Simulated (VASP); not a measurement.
# CsH (P6_3/mmc) in VASP: further runs

Aim: see how the results for CsH move with the level of theory and the settings. Levels: LDA, PBEsol, PBE, r2SCAN. Tasks: single point, relaxation of cell and atoms.

All numbers are computed with VASP 6.6.1; they aren't measurements. Logs are shortened: lines on timing, memory, paths and dates and some standing lists are left out, and cuts for length are marked.

**1. The cell of the first run**

It takes space group P6_3/mmc (No. 194, hexagonal). The conventional cell has a = 4.168 Å, b = 4.168 Å, c = 7.515 Å, α = 90.00°, β = 90.00°, γ = 120.00°. Cs (site symmetry -3m) has 6 H at 3.05 Å and 2 Cs at 3.76 Å within 4.0 Å. Within 4.0 Å of H (site symmetry -6m2) lie 6 Cs at 3.05 Å.

**2. Single point, LDA**

Input file INCAR:

```
SYSTEM = CsH
PREC = Accurate
ENCUT = 520
EDIFF = 1E-7
ISMEAR = -1
SIGMA = 0.02
LREAL = .False.
LASPH = .True.
NELM = 60
ALGO = Normal
ISIF = 2
LWAVE = .False.
LCHARG = .True.
GGA = CA
LELF = .True.
LVHAR = .True.
NBANDS = 18
```

Input file KPOINTS:

```
Automatic mesh
0
Gamma
  6 6 4
  0 0 0
```

Input file POSCAR:

```
CsH
1.0
    4.1684345070      0.0000000000      0.0000000000
   -2.0842172535      3.6099701771      0.0000000000
    0.0000000000      0.0000000000      7.5148105572
Cs H
2 2
Direct
    0.0000000000      0.0000000000      0.0000000000
    0.0000000000      0.0000000000      0.5000000000
    0.3333333333      0.6666666667      0.2500000000
    0.6666666667      0.3333333333      0.7500000000
```

Potentials or basis: VASP PAW LDA potentials, release 64 (Cs_sv, H).

Started as:

```
$ cat potpaw_LDA.64/Cs_sv/POTCAR potpaw_LDA.64/H/POTCAR > POTCAR
$ mpirun -np 1 vasp_std > vasp.out
```

OUTCAR:

```text
SYSTEM = CsH
   PREC = Accurate
   ENCUT = 520
   EDIFF = 1E-7
   ISMEAR = -1
   LREAL = .False.
   LASPH = .True.
   NELM = 60
   ISIF = 2
   GGA = CA

 ion  position               nearest neighbor table
   1  0.000  0.000  0.000-
   2  0.000  0.000  0.500-
   3  0.333  0.667  0.250-
   4  0.667  0.333  0.750-

  LATTYP: Found a hexagonal cell.
 ALAT       =     4.1684345070
 C/A-ratio  =     1.8027896431

  Lattice vectors:

 A1 = (   4.1684345070,   0.0000000000,   0.0000000000)
 A2 = (  -2.0842172535,   3.6099701771,   0.0000000000)
 A3 = (   0.0000000000,   0.0000000000,   7.5148105572)

Analysis of symmetry for initial positions (statically):
=====================================================================
 Subroutine PRICEL returns:
 Original cell was already a primitive cell.

 Routine SETGRP: Setting up the symmetry group for a
 hexagonal supercell.

 Subroutine GETGRP returns: Found 24 space group operations
 (whereof 12 operations were pure point group operations)
 out of a pool of 24 trial point group operations.

The static configuration has the point symmetry D_3d.
 The point group associated with its full space group is D_6h.

Analysis of symmetry for dynamics (positions and initial velocities):
=====================================================================
 Subroutine PRICEL returns:
 Original cell was already a primitive cell.

 Routine SETGRP: Setting up the symmetry group for a
 hexagonal supercell.

 Subroutine GETGRP returns: Found 24 space group operations
 (whereof 12 operations were pure point group operations)
 out of a pool of 24 trial point group operations.

The dynamic configuration has the point symmetry D_3d.
 The point group associated with its full space group is D_6h.

 Subroutine INISYM returns: Found 24 space group operations
 (whereof 12 operations are pure point group operations),
 and found     1 'primitive' translations

----------------------------------------------------------------------------------------

                                     Primitive cell

  volume of cell :     113.0823

  direct lattice vectors                    reciprocal lattice vectors
     4.168434507  0.000000000  0.000000000     0.239898216  0.138505299  0.000000000
    -2.084217253  3.609970177  0.000000000     0.000000000  0.277010599  0.000000000
     0.000000000  0.000000000  7.514810557     0.000000000  0.000000000  0.133070553

  length of vectors
     4.168434507  4.168434507  7.514810557     0.277010599  0.277010599  0.133070553

  position of ions in fractional coordinates (direct lattice)
     0.000000000  0.000000000  0.000000000
     0.000000000  0.000000000  0.500000000
     0.333333333  0.666666667  0.250000000
     0.666666667  0.333333333  0.750000000

  ion indices of the primitive-cell ions
   primitive index   ion index
                 1           1
                 2           2
                 3           3
                 4           4

----------------------------------------------------------------------------------------

 KPOINTS: Automatic mesh

Automatic generation of k-mesh.
 Grid dimensions read from file:
 generate k-points for:    6    6    4

 Generating k-lattice:

  Cartesian coordinates                     Fractional coordinates (reciprocal lattice)
     0.039983036  0.023084217  0.000000000     0.166666667  0.000000000  0.000000000
     0.000000000  0.046168433  0.000000000     0.000000000  0.166666667  0.000000000
     0.000000000  0.000000000  0.033267638     0.000000000  0.000000000  0.250000000

  Length of vectors
     0.046168433  0.046168433  0.033267638

  Shift w.r.t. Gamma in fractional coordinates (k-lattice)
     0.000000000  0.000000000  0.000000000

 Subroutine IBZKPT returns following result:
 ===========================================

 Found     21 irreducible k-points:

 Following reciprocal coordinates:
            Coordinates               Weight
  0.000000  0.000000  0.000000      1.000000
  0.166667  0.000000  0.000000      6.000000
  0.333333  0.000000  0.000000      6.000000
  0.500000  0.000000  0.000000      3.000000
  0.166667  0.166667  0.000000      6.000000
  0.333333  0.166667  0.000000     12.000000
[... 13 lines left out ...]
  0.333333  0.166667  0.500000     12.000000
  0.333333  0.333333  0.500000      2.000000
   k-points           NKPTS =     21   k-points in BZ     NKDIM =     21   number of bands    NBANDS=     18
   number of dos      NEDOS =    301   number of ions     NIONS =      4
   total plane-waves  NPLWV =  57344
   dimension x,y,z NGX =    32 NGY =   32 NGZ =   56
   dimension x,y,z NGXF=    64 NGYF=   64 NGZF=  112
   ions per type =               2   2
   NGX,Y,Z   is equivalent  to a cutoff of  12.76, 12.76, 12.39 a.u.
   NGXF,Y,Z  is equivalent  to a cutoff of  25.52, 25.52, 24.78 a.u.
 SYSTEM =  CsH
   PREC   = accura    normal or accurate (medium, high low for compatibility)
   ISTART =      0    job   : 0-new  1-cont  2-samecut
   ICHARG =      2    charge: 1-file 2-atom 10-const
   ISPIN  =      1    spin polarized calculation?
   LNONCOLLINEAR =      F non collinear calculations
   LSORBIT =      F    spin-orbit coupling
   LASPH  =      T    aspherical Exc in radial PAW
   ENCUT  =  520.0 eV  38.22 Ry    6.18 a.u.   7.75  7.75 13.97*2*pi/ulx,y,z
   NELM   =     60;   NELMIN=  2; NELMDL= -5     # of ELM steps
   EDIFF  = 0.1E-06   stopping-criterion for ELM
   LREAL  =      F    real-space projection
   EDIFFG = 0.1E-05   stopping-criterion for IOM
   NSW    =      0    number of steps for IOM
   IBRION =     -1    ionic relax: 0-MD 1-quasi-New 2-CG
   NFREE  =      0    steps in history (QN), initial steepest desc. (CG)
   ISIF   =      2    stress and relaxation
   ISYM   =      2    0-nonsym 1-usesym 2-fastsym
   POTIM  = 0.5000    time-step for ionic-motion
   TEBEG  =    0.0;   TEEND  =   0.0 temperature during run
   PSTRESS=    0.0 pullay stress
   NELECT =      20.0000    total number of electrons
   NUPDOWN=      -1.0000    fix difference up-down
   EMIN   =  10.00;   EMAX   =-10.00  energy-range for DOS
   EFERMI =   0.00;   METHOD = LEGACY
   ISMEAR =    -1;   SIGMA  =   0.02  broadening in eV -4-tet -1-fermi 0-gaus
   EFERMI_NEDOS =   21; number of points for ismear=-14 and -15
   IALGO  =     38    algorithm
   IMIX   =      4    mixing-type and parameters
     AMIX     =   0.40;   BMIX     =  1.00
     AMIX_MAG =   1.60;   BMIX_MAG =  1.00
  volume/ion in A,a.u.               =      28.27       190.78
  Fermi-wavevector in a.u.,A,eV,Ry     =   0.918939  1.736543 11.489421  0.844449
  Thomas-Fermi vector in A             =   2.044077
   LORBIT       =      0    0 simple, 1 ext, 2 COOP (PROOUT), +10 PAW based schemes
   GGA     = CA    functional components
   LHFCALC =     F    Hartree Fock is set to
   AEXX    =    0.0000 exact exchange contribution
   IVDW    =     0    specifies the selected vdW correction
   LEPSILON=     F    determine dielectric tensor
   LRPA    =     F    only Hartree local field effects (RPA)
 non-spin polarized calculation
  energy-cutoff  :      520.00
  volume of cell :      113.08
 maximum number of plane-waves:      3070
 NGX is ok and might be reduce to    32
   NGX = 15   NGY = 15   NGZ = 27

 number of electron      19.9999998 magnetization

 Free energy of the ion-electron system (eV)
  ---------------------------------------------------
  ext. energy  EPLUGINS =         0.00000000
  ---------------------------------------------------
  free energy    TOTEN  =        -9.75565129 eV

  energy without entropy =       -9.75565129  energy(sigma->0) =       -9.75565129

 E-fermi :   1.1978     XC(G=0):  -8.0202

 val. band max:        0.7447893240   @ k =   0.5000   0.0000   0.0000
 cond. band min:       2.3756972581   @ k =   0.5000   0.0000   0.0000
 fundamental gap:      1.6309079342
 Fermi energy:         1.1978035151

 k-point     1 :       0.0000    0.0000    0.0000
  band No.  band energies     occupation
      1     -20.9677      2.00000
      2     -20.7789      2.00000
      3      -8.7165      2.00000
      4      -7.2395      2.00000
      5      -7.2395      2.00000
      6      -7.0539      2.00000
[... 10 lines left out ...]
     17       6.7176      0.00000
     18       6.7176      0.00000

 k-point     2 :       0.1667    0.0000    0.0000
  band No.  band energies     occupation
      1     -20.9350      2.00000
      2     -20.7488      2.00000
      3      -8.6346      2.00000
      4      -7.6068      2.00000
      5      -7.3500      2.00000
      6      -7.3100      2.00000
[... 10 lines left out ...]
     17       6.3295      0.00000
     18       7.0723      0.00000

 k-point     3 :       0.3333    0.0000    0.0000
  band No.  band energies     occupation
      1     -20.8682      2.00000
      2     -20.6875      2.00000
      3      -8.4620      2.00000
      4      -8.2244      2.00000
      5      -7.8780      2.00000
      6      -7.4450      2.00000
[... 10 lines left out ...]
     17       7.5065      0.00000
     18       7.6525      0.00000

 k-point     4 :       0.5000    0.0000    0.0000
  band No.  band energies     occupation
      1     -20.8340      2.00000
      2     -20.6563      2.00000
      3      -8.5050      2.00000
      4      -8.3592      2.00000
      5      -8.1177      2.00000
      6      -7.5097      2.00000
[... 312 lines left out ...]
      4      -7.9054      2.00000
      5      -7.7265      2.00000
      6      -7.7265      2.00000
[... 10 lines left out ...]
     17       6.6838      0.00000
     18       6.6838      0.00000

 k-point    20 :       0.3333    0.1667    0.5000
  band No.  band energies     occupation
      1     -20.7470      2.00000
      2     -20.7470      2.00000
      3      -8.1840      2.00000
      4      -8.1840      2.00000
      5      -7.6577      2.00000
      6      -7.6577      2.00000
[... 10 lines left out ...]
     17       6.7353      0.00000
     18       6.7353      0.00000

 k-point    21 :       0.3333    0.3333    0.5000
  band No.  band energies     occupation
      1     -20.7305      2.00000
      2     -20.7305      2.00000
      3      -8.0089      2.00000
      4      -8.0089      2.00000
      5      -7.9556      2.00000
      6      -7.9556      2.00000
[... 10 lines left out ...]
     17       6.6090      0.00000
     18       6.6090      0.00000

------------------------ aborting loop because EDIFF is reached ----------------------------------------

  FORCE on cell =-STRESS in cart. coord.  units (eV):
  Direction    XX          YY          ZZ          XY          YZ          ZX
  --------------------------------------------------------------------------------------
  -------------------------------------------------------------------------------------
  Total        0.0367013      0.0367013      0.0771954      0.0000000      0.0000000      0.0000000
  in kB        0.5199927      0.5199927      1.0937227      0.0000000      0.0000000      0.0000000
  external PRESSURE =       0.7112360 kB  Pullay stress =       0.0000000 kB

 VOLUME and BASIS-vectors are now :
 -----------------------------------------------------------------------------
  energy-cutoff  :      520.00
  volume of cell :      113.08
      direct lattice vectors                 reciprocal lattice vectors
     4.168434507  0.000000000  0.000000000     0.239898216  0.138505299  0.000000000
    -2.084217253  3.609970177  0.000000000     0.000000000  0.277010599  0.000000000
     0.000000000  0.000000000  7.514810557     0.000000000  0.000000000  0.133070553

 POSITION                                       TOTAL-FORCE (eV/Angst)
 -----------------------------------------------------------------------------------
      0.00000      0.00000      0.00000         0.000000      0.000000      0.000000
      0.00000      0.00000      3.75741         0.000000      0.000000      0.000000
     -0.00000      2.40665      1.87870         0.000000     -0.000000     -0.000000
      2.08422      1.20332      5.63611        -0.000000      0.000000     -0.000000
 -----------------------------------------------------------------------------------
    total drift:                                0.000000     -0.000000     -0.000000

  FREE ENERGIE OF THE ION-ELECTRON SYSTEM (eV)
  ---------------------------------------------------
  free  energy   TOTEN  =        -9.7556512912 eV

  energy  without entropy=       -9.7556512912  energy(sigma->0) =       -9.75565129
```

It took 32 s on 1 thread of AMD EPYC 9R45 (Zen 5), shared host; peak memory 0.17 GiB.

Results:

- Free energy: -9.7557 eV
- Pressure: 0.1 GPa
- Band gap on the k mesh: 1.63 eV

Levels at points of the mesh, in eV from the valence-band top:
```tsv
k point	band 7	band 8	band 9	band 10	band 11	band 12	band 13	band 14
(0.00, 0.00, 0.00)	-7.80	-7.69	-2.15	-0.15	2.19	3.10	4.69	4.69
(0.50, 0.00, 0.00)	-8.04	-7.54	-1.65	0.00	1.63	3.10	3.63	4.72
(0.00, 0.00, 0.50)	-7.89	-7.89	-1.22	-1.22	3.31	3.31	5.12	5.12
(0.50, 0.00, 0.50)	-8.15	-8.15	-0.90	-0.90	2.44	2.44	5.24	5.24
```

Caveat: spin-orbit coupling is left out, which moves the levels of the heavy elements.

[end of part 1 of 2]
